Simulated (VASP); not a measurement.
# AlGaAs2 (P-4m2) in VASP: a series of runs, part 2 of 2

VASP 6.6.1.

## Step 3: Single point, r2SCAN

This run uses another cell than the first one, of 22.85 Å³/atom.

POSCAR reads:

```
AlGaAs2
1.0
    4.0140955148      0.0000000000      0.0000000000
    0.0000000000      4.0140955148      0.0000000000
    0.0000000000      0.0000000000      5.6726944005
Al Ga As
1 1 2
Direct
    0.5000000000      0.5000000000      0.5000000000
    0.0000000000      0.0000000000      0.0000000000
    0.5000000000      0.0000000000      0.7492539837
    0.0000000000      0.5000000000      0.2507460163
```

INCAR.step1 reads:

```
SYSTEM = AlGaAs2
PREC     = Accurate       ! precision mode
ENCUT    = 550            ! plane-wave cutoff, eV
ISMEAR   = 0              ! smearing method
SIGMA    = 0.1            ! smearing width, eV
LREAL    = .FALSE.        ! projectors in reciprocal space
LASPH    = .TRUE.         ! aspherical terms in the spheres
NELM     = 120            ! most SCF steps
NBANDS   = 21             ! bands
GGA      = PE             ! functional
ALGO     = Normal         ! electronic algorithm
EDIFF    = 1E-5           ! SCF threshold, eV
LWAVE    = .TRUE.         ! write WAVECAR
LCHARG   = .FALSE.        ! write CHGCAR
GGA_COMPAT= .FALSE.
```

INCAR.step2 reads:

```
SYSTEM = AlGaAs2
PREC     = Accurate       ! precision mode
ENCUT    = 550            ! plane-wave cutoff, eV
EDIFF    = 1E-6           ! SCF threshold, eV
ISMEAR   = 0              ! smearing method
SIGMA    = 0.1            ! smearing width, eV
LREAL    = .FALSE.        ! projectors in reciprocal space
LASPH    = .TRUE.         ! aspherical terms in the spheres
NELM     = 120            ! most SCF steps
ALGO     = Normal         ! electronic algorithm
ISIF     = 2              ! what is computed and relaxed
LWAVE    = .FALSE.        ! write WAVECAR
LCHARG   = .TRUE.         ! write CHGCAR
METAGGA  = R2SCAN         ! meta-GGA
LMIXTAU  = .TRUE.       
LELF     = .TRUE.         ! ELF
LVHAR    = .TRUE.       
NBANDS   = 21             ! bands
ISTART   = 1            
GGA_COMPAT= .FALSE.
```

KPOINTS reads:

```
regular mesh
0
G
  6 6 4
  0 0 0
```

Potentials or basis: VASP PAW PBE potentials, release 64 (Al, Ga_d, As).

Command:

```
$ cat potpaw_PBE.64/Al/POTCAR potpaw_PBE.64/Ga_d/POTCAR potpaw_PBE.64/As/POTCAR > POTCAR
$ cp INCAR.step1 INCAR
$ mpirun -np 1 vasp_std > vasp.out
$ cp INCAR.step2 INCAR
$ mpirun -np 1 vasp_std > vasp.out
```

OUTCAR:

```text
SYSTEM = AlGaAs2
   PREC = Accurate
   ENCUT = 550
   EDIFF = 1E-6
   ISMEAR = 0
   LREAL = .FALSE.
   LASPH = .TRUE.
   NELM = 120
   ISIF = 2
   METAGGA = R2SCAN
   ISTART = 1

 ion  position               nearest neighbor table
   1  0.500  0.500  0.500-   3 2.46   4 2.46   3 2.46   4 2.46
   2  0.000  0.000  0.000-   3 2.46   4 2.46   4 2.46   3 2.46
   3  0.500  0.000  0.749-   1 2.46   1 2.46   2 2.46   2 2.46
   4  0.000  0.500  0.251-   1 2.46   1 2.46   2 2.46   2 2.46

  LATTYP: Found a simple tetragonal cell.
 ALAT       =     4.0140955148
 C/A-ratio  =     1.4131936770

  Lattice vectors:

 A1 = (   4.0140955148,   0.0000000000,   0.0000000000)
 A2 = (   0.0000000000,   4.0140955148,   0.0000000000)
 A3 = (   0.0000000000,   0.0000000000,   5.6726944005)

Analysis of symmetry for initial positions (statically):
=====================================================================
 Subroutine PRICEL returns:
 Original cell was already a primitive cell.

 Routine SETGRP: Setting up the symmetry group for a
 simple tetragonal supercell.

[... 169 lines left out ...]
  energy without entropy =      -49.72634634  energy(sigma->0) =      -49.72634634

 E-fermi :   4.0296     XC(G=0):  -9.8093

 val. band max:        3.5822406169   @ k =   0.0000   0.0000   0.0000
 cond. band min:       5.0302124169   @ k =   0.5000   0.0000   0.5000
 fundamental gap:      1.4479718001
 Fermi energy:         4.0296079310

 k-point     1 :       0.0000    0.0000    0.0000
  band No.  band energies     occupation
      1     -11.4858      2.00000
      2     -11.4057      2.00000
      3     -11.4057      2.00000
      4     -11.3582      2.00000
      5     -11.3359      2.00000
      6      -9.1205      2.00000
[... 565 lines left out ...]
     20      11.8530      0.00000
     21      11.9704      0.00000

 [... further k-points ...]

------------------------ aborting loop because EDIFF is reached ----------------------------------------

  FORCE on cell =-STRESS in cart. coord.  units (eV):
  Direction    XX          YY          ZZ          XY          YZ          ZX
  --------------------------------------------------------------------------------------
  -------------------------------------------------------------------------------------
  Total       -0.0112759     -0.0112759     -0.1024424      0.0000000      0.0000000      0.0000000
  in kB       -0.1976493     -0.1976493     -1.7956652      0.0000000      0.0000000      0.0000000
  external PRESSURE =      -0.7303213 kB  Pullay stress =       0.0000000 kB

 VOLUME and BASIS-vectors are now :
 -----------------------------------------------------------------------------
  energy-cutoff  :      550.00
  volume of cell :       91.40
      direct lattice vectors                 reciprocal lattice vectors
     4.014095515  0.000000000  0.000000000     0.249122124  0.000000000  0.000000000
     0.000000000  4.014095515  0.000000000     0.000000000  0.249122124  0.000000000
     0.000000000  0.000000000  5.672694401     0.000000000  0.000000000  0.176283073

 POSITION                                       TOTAL-FORCE (eV/Angst)
 -----------------------------------------------------------------------------------
      2.00705      2.00705      2.83635        -0.000000     -0.000000      0.000000
      0.00000      0.00000      0.00000         0.000000      0.000000      0.000000
      2.00705      0.00000      4.25029        -0.000000      0.000000     -0.010319
      0.00000      2.00705      1.42241        -0.000000      0.000000      0.010319
 -----------------------------------------------------------------------------------
    total drift:                                0.000000      0.000000     -0.000000

  FREE ENERGIE OF THE ION-ELECTRON SYSTEM (eV)
  ---------------------------------------------------
  free  energy   TOTEN  =       -49.7263463423 eV

  energy  without entropy=      -49.7263463423  energy(sigma->0) =      -49.72634634
```

OSZICAR.step1:

```text
N       E                     dE             d eps       ncg     rms          rms(c)
DAV:   1     0.148661263076E+03    0.14866E+03   -0.12089E+04  1293   0.144E+03
DAV:   2    -0.184096769226E+01   -0.15050E+03   -0.14267E+03  1362   0.335E+02
DAV:   3    -0.175395758262E+02   -0.15699E+02   -0.15458E+02  1526   0.867E+01
DAV:   4    -0.179932776260E+02   -0.45370E+00   -0.45301E+00  1553   0.154E+01
DAV:   5    -0.180029634125E+02   -0.96858E-02   -0.96847E-02  1534   0.214E+00    0.432E+00
DAV:   6    -0.176622963958E+02    0.34067E+00   -0.50558E-01  1984   0.911E+00    0.259E+00
DAV:   7    -0.176116935707E+02    0.50603E-01   -0.25323E-01  1471   0.250E+00    0.781E-01
DAV:   8    -0.176129550982E+02   -0.12615E-02   -0.22413E-02  1486   0.161E+00    0.202E-01
DAV:   9    -0.176139518158E+02   -0.99672E-03   -0.25953E-03  1461   0.515E-01    0.869E-02
DAV:  10    -0.176140527470E+02   -0.10093E-03   -0.20812E-04  1903   0.116E-01    0.442E-02
DAV:  11    -0.176141779283E+02   -0.12518E-03   -0.16055E-04  1365   0.778E-02    0.575E-03
DAV:  12    -0.176141803990E+02   -0.24708E-05   -0.49018E-06  1220   0.175E-02
   1 F= -.17614180E+02 E0= -.17614180E+02  d E =-.211284E-12
```

Wall time 77 s (1 thread of Intel Xeon 6975P-C (Granite Rapids), shared host); peak memory 0.26 GiB.

What came out:

- Free energy: -49.7263 eV
- Pressure: -0.1 GPa
- Largest force: 0.010 eV/Å
- Band gap on the k mesh: 1.45 eV (least direct gap 1.53 eV)

Forces on the atoms (eV/Å):
```
Al   0.000  0.000  0.000
Ga   0.000  0.000  0.000
As   0.000  0.000 -0.010
As   0.000  0.000  0.010
```

Caveat: the PAW data sets were made with another functional, which shifts forces and pressure a little.

## Step 4: Single point, r2SCAN

This run uses another cell than the first one, of 22.83 Å³/atom.

POSCAR reads:

```
AlGaAs2
1.0
    4.0139172223      0.0000000000      0.0000000000
    0.0000000000      4.0139172223      0.0000000000
    0.0000000000      0.0000000000      5.6675727842
Al Ga As
1 1 2
Direct
    0.5000000000      0.5000000000      0.5000000000
    0.0000000000      0.0000000000      0.0000000000
    0.5000000000      0.0000000000      0.7493901525
    0.0000000000      0.5000000000      0.2506098475
```

INCAR.step1 reads:

```
SYSTEM = AlGaAs2
PREC = Accurate
ENCUT = 550
ISMEAR = 0
SIGMA = 0.02
LREAL = .False.
LASPH = .True.
NELM = 120
NBANDS = 21
GGA = PE
ALGO = Normal
EDIFF = 1E-5
LWAVE = .True.
LCHARG = .False.
GGA_COMPAT = .False.
```

INCAR.step2 reads:

```
SYSTEM = AlGaAs2
PREC = Accurate
ENCUT = 550
EDIFF = 1E-6
ISMEAR = 0
SIGMA = 0.02
LREAL = .False.
LASPH = .True.
NELM = 120
ALGO = Normal
ISIF = 2
LWAVE = .False.
LCHARG = .True.
METAGGA = R2SCAN
LMIXTAU = .True.
LELF = .True.
LVHAR = .True.
NBANDS = 21
ISTART = 1
GGA_COMPAT = .False.
```

KPOINTS reads:

```
Automatic mesh
0
Gamma
  8 8 6
  0 0 0
```

Command:

```
$ cat potpaw_PBE.64/Al/POTCAR potpaw_PBE.64/Ga_d/POTCAR potpaw_PBE.64/As/POTCAR > POTCAR
$ cp INCAR.step1 INCAR
$ mpirun -np 1 vasp_std > vasp.out
$ cp INCAR.step2 INCAR
$ mpirun -np 1 vasp_std > vasp.out
```

Run time: 2.3 min. Hardware: 1 thread of Intel Xeon 6975P-C (Granite Rapids), shared host; peak memory 0.31 GiB.

It converged, with:

* Free energy: -49.7351 eV
* Pressure: 0.0 GPa
* Largest force: 0.020 eV/Å
* Band gap on the k mesh: 1.45 eV (least direct gap 1.53 eV)

Forces in eV/Å, atoms in the order of the input:
```
Al   0.000  0.000  0.000
Ga   0.000  0.000  0.000
As   0.000  0.000 -0.020
As   0.000  0.000  0.020
```

Levels at points of the mesh, in eV from the valence-band top:
```
           k point  band 10  band 11  band 12  band 13  band 14  band 15  band 16  band 17
(0.00, 0.00, 0.00)    -2.49    -0.03     0.00     0.00     1.53     1.85     2.59     4.36
(0.50, 0.00, 0.00)    -3.15    -3.14    -1.12    -1.05     3.30     3.61     6.08     6.18
(0.50, 0.50, 0.00)    -2.48    -2.47    -2.47    -2.47     1.79     1.79     1.80     2.84
(0.00, 0.00, 0.50)    -1.66    -1.66    -1.43    -1.43     2.38     2.80     3.92     4.01
(0.50, 0.00, 0.50)    -1.06    -1.04    -0.95    -0.95     1.45     2.52     4.86     4.88
(0.50, 0.50, 0.50)    -3.49    -3.33    -3.11    -3.11     4.87     4.87     5.22     5.93
```

Caveat: the PAW data sets were made with another functional, which shifts forces and pressure a little. A k mesh can miss the band edges.

## Step 5: Relaxation of cell and atoms, r2SCAN

POSCAR reads:

```
AlGaAs2
1.0
    3.6263799480      0.0000000000      0.0000000000
    0.0000000000      3.6263799480      0.0000000000
    0.0000000000      0.0000000000      5.1097692483
Al Ga As
1 1 2
Direct
    0.5000000000      0.5000000000      0.5000000000
    0.0000000000      0.0000000000      0.0000000000
    0.5000000000      0.0000000000      0.7390831726
    0.0000000000      0.5000000000      0.2609168274
```

INCAR.step1 reads:

```
PREC = Accurate ; ENCUT = 550
ISMEAR = 0 ; SIGMA = 0.1
LREAL = F ; LASPH = T
NELM = 120 ; GGA = PE
ALGO = Normal ; EDIFF = 1E-5
LWAVE = T ; LCHARG = F
GGA_COMPAT = F ; IBRION = 2
ISIF = 3 ; EDIFFG = -0.005
NELMIN = 4 ; NSW = 100
```

INCAR.step2 reads:

```
PREC = Accurate ; ENCUT = 550
EDIFF = 1E-7 ; ISMEAR = 0
SIGMA = 0.1 ; LREAL = F
LASPH = T ; NELM = 120
ALGO = Normal ; ISIF = 3
LWAVE = F ; LCHARG = F
METAGGA = R2SCAN ; LMIXTAU = T
IBRION = 2 ; NSW = 80
EDIFFG = -0.05 ; ISTART = 1
GGA_COMPAT = F ; NELMIN = 4
```

KPOINTS reads:

```
regular mesh
0
Gamma
  6 6 4
```

Potentials or basis: VASP PAW PBE potentials, release 64 (Al, Ga_d, As).

Command:

```
$ cat potpaw_PBE.64/Al/POTCAR potpaw_PBE.64/Ga_d/POTCAR potpaw_PBE.64/As/POTCAR > POTCAR
$ cp INCAR.step1 INCAR
$ mpirun -np 1 vasp_std > vasp.out
$ cp INCAR.step2 INCAR
$ mpirun -np 1 vasp_std > vasp.out
```

OUTCAR:

```text
PREC = Accurate
   ENCUT = 550
   EDIFF = 1E-7
   ISMEAR = 0
   LREAL = F
   LASPH = T
   NELM = 120
   ISIF = 3
   METAGGA = R2SCAN
   IBRION = 2
   NSW = 80
   EDIFFG = -0.05
   ISTART = 1
   NELMIN = 4

 ion  position               nearest neighbor table
   1  0.500  0.500  0.500-   3 2.19   4 2.19   3 2.19   4 2.19
   2  0.000  0.000  0.000-   3 2.25   4 2.25   4 2.25   3 2.25
   3  0.500  0.000  0.739-   1 2.19   1 2.19   2 2.25   2 2.25
   4  0.000  0.500  0.261-   1 2.19   1 2.19   2 2.25   2 2.25

  LATTYP: Found a simple tetragonal cell.
 ALAT       =     3.6263799480
 C/A-ratio  =     1.4090551243

  Lattice vectors:

 A1 = (   3.6263799480,   0.0000000000,   0.0000000000)
 A2 = (   0.0000000000,   3.6263799480,   0.0000000000)
 A3 = (   0.0000000000,   0.0000000000,   5.1097692483)

Analysis of symmetry for initial positions (statically):
=====================================================================
 Subroutine PRICEL returns:
 Original cell was already a primitive cell.

 Routine SETGRP: Setting up the symmetry group for a
 simple tetragonal supercell.

 Subroutine GETGRP returns: Found  8 space group operations
 (whereof  8 operations were pure point group operations)
 out of a pool of 16 trial point group operations.
[... 148 lines left out ...]
   LEPSILON=     F    determine dielectric tensor
   LRPA    =     F    only Hartree local field effects (RPA)
 conjugate gradient relaxation of ions
 non-spin polarized calculation
 Gauss-broadening in eV      SIGMA  =   0.10
  energy-cutoff  :      550.00
  volume of cell :       67.20
 maximum number of plane-waves:      1984
 NGX is ok and might be reduce to    28

--------------------------------------- Ionic step        1  -------------------------------------------

 number of electron      25.9999992 magnetization

 Free energy of the ion-electron system (eV)
  ---------------------------------------------------
  ext. energy  EPLUGINS =         0.00000000
  ---------------------------------------------------
  free energy    TOTEN  =       -47.11536559 eV

  energy without entropy =      -47.11536559  energy(sigma->0) =      -47.11536559

 E-fermi :   7.2552     XC(G=0): -11.2371

 val. band max:        6.7827084708   @ k =   0.0000   0.0000   0.0000
 cond. band min:       7.8744464750   @ k =   0.5000   0.5000   0.0000
 fundamental gap:      1.0917380043
 Fermi energy:         7.2551650847

 k-point     1 :       0.0000    0.0000    0.0000
  band No.  band energies     occupation
      1      -9.0252      2.00000
      2      -8.8338      2.00000
      3      -8.8338      2.00000
      4      -8.7555      2.00000
      5      -8.6929      2.00000
      6      -8.3131      2.00000
[... 698 lines left out ...]
--------------------------------------- Ionic step        7  -------------------------------------------

 number of electron      26.0000015 magnetization

 Free energy of the ion-electron system (eV)
  ---------------------------------------------------
  ext. energy  EPLUGINS =         0.00000000
  ---------------------------------------------------
  free energy    TOTEN  =       -49.72229919 eV

  energy without entropy =      -49.72229919  energy(sigma->0) =      -49.72229919

 E-fermi :   4.0744     XC(G=0):  -9.8307

 val. band max:        3.6165446969   @ k =   0.0000   0.0000   0.0000
 cond. band min:       5.0869814047   @ k =   0.5000   0.0000   0.5000
 fundamental gap:      1.4704367078
 Fermi energy:         4.0743520993

 k-point     1 :       0.0000    0.0000    0.0000
  band No.  band energies     occupation
      1     -11.4483      2.00000
      2     -11.3674      2.00000
      3     -11.3674      2.00000
      4     -11.3196      2.00000
      5     -11.2959      2.00000
      6      -9.1083      2.00000
[... 502 lines left out ...]
  FREE ENERGIE OF THE ION-ELECTRON SYSTEM (eV)
  ---------------------------------------------------
  free  energy   TOTEN  =       -49.7222991940 eV

  energy  without entropy=      -49.7222991940  energy(sigma->0) =      -49.72229919

 reached required accuracy - stopping structural energy minimisation
```

It took 7 min on 1 thread of Intel Xeon 6975P-C (Granite Rapids), shared host; peak memory 0.21 GiB.

What came out:

```yaml
Free_energy: -49.7223 eV
Relaxed_volume: 22.74 Å³/atom
Relaxed_cell: a = 4.014 Å, b = 4.014 Å, c = 5.646 Å, α = 90.00°, β = 90.00°, γ = 90.00°
Space_group_after_relaxing_to_0.1_Å: P-4m2 (No. 115)
Energy_gained_by_relaxing: 651.7 meV/atom
Ionic_steps: 7
Pressure_after_relaxing: 0.2 GPa
Largest_force_after_relaxing: 0.018 eV/Å
Band_gap_on_the_k_mesh: 1.47 eV (least direct gap 1.56 eV)
```

Forces in eV/Å, atoms in the order of the input:
```
Al   0.000  0.000  0.000
Ga   0.000  0.000  0.000
As   0.000  0.000  0.018
As   0.000  0.000 -0.018
```

The path:
```tsv
step	energy change (eV)	largest force (eV/Å)	pressure (GPa)	volume (Å³)
1	0.0000	1.3169	44.27	67.20
2	-1.1016	0.1888	-11.27	123.20
3	-2.6015	0.1904	-0.78	92.25
4	-2.6033	0.2032	-0.30	91.65
5	-2.6034	0.2151	0.14	91.11
6	-2.6062	0.0984	0.20	91.02
7	-2.6069	0.0184	0.24	90.96
```

Final structure:
```
CELL_PARAMETERS angstrom
4.01379 0.00000 0.00000
0.00000 4.01379 0.00000
0.00000 0.00000 5.64590
ATOMIC_POSITIONS crystal
Al 0.50000 0.50000 0.50000
Ga 0.00000 0.00000 0.00000
As 0.50000 0.00000 0.74882
As 0.00000 0.50000 0.25118
```

Levels at points of the mesh, in eV from the valence-band top:
| k point | band 10 | band 11 | band 12 | band 13 | band 14 | band 15 | band 16 | band 17 |
| --- | --- | --- | --- | --- | --- | --- | --- | --- |
| (0.00, 0.00, 0.00) | -2.51 | -0.02 | 0.00 | 0.00 | 1.56 | 1.84 | 2.59 | 4.38 |
| (0.50, 0.00, 0.00) | -3.14 | -3.14 | -1.14 | -1.06 | 3.30 | 3.60 | 6.11 | 6.20 |
| (0.50, 0.50, 0.00) | -2.47 | -2.47 | -2.47 | -2.46 | 1.80 | 1.80 | 1.80 | 2.87 |
| (0.00, 0.00, 0.50) | -1.67 | -1.67 | -1.45 | -1.45 | 2.36 | 2.80 | 3.95 | 4.02 |
| (0.50, 0.00, 0.50) | -1.08 | -1.03 | -0.96 | -0.93 | 1.47 | 2.55 | 4.85 | 4.90 |
| (0.50, 0.50, 0.50) | -3.50 | -3.33 | -3.12 | -3.12 | 4.91 | 4.91 | 5.26 | 6.00 |

Caveat: the volume moved by over 15 % at a fixed basis, so the end points are rough; the PAW data sets were made with another functional, which shifts forces and pressure a little. A k mesh can miss the band edges.

## Step 6: The runs side by side

```csv
task,cell,k mesh,smearing,gap on the mesh (eV),pressure (GPa),largest force (eV/Å)
single point,"a = 3.626, b = 3.626, c = 5.110 Å, 4 atoms, atomic positions A",6 × 6 × 4,gaussian 0.1 eV,1.09,44.3,1.32
single point,"a = 4.014, b = 4.014, c = 5.673 Å, 4 atoms, atomic positions B",6 × 6 × 4,gaussian 0.1 eV,1.45,-0.1,0.01
single point,"a = 4.014, b = 4.014, c = 5.668 Å, 4 atoms, atomic positions C",8 × 8 × 6,gaussian 0.02 eV,1.45,0.0,0.02
relaxation of cell and atoms,"relaxed from a = 3.626, b = 3.626, c = 5.110 Å, 4 atoms, atomic positions A",6 × 6 × 4,gaussian 0.1 eV,1.47,0.2,0.02
```

Alike in all rows: level r2SCAN; potentials or basis VASP PAW PBE potentials, release 64 (Al, Ga_d, As); no spin polarisation; cutoff (eV) 550.

Caveats: the PAW data sets were made with another functional, which shifts forces and pressure a little; the cell stands under pressure (at least some runs); the volume moved by over 15 % at a fixed basis, so the end points are rough (at least some runs).

Total energies depend on the potentials used, so only differences within one code and one set of settings carry meaning.
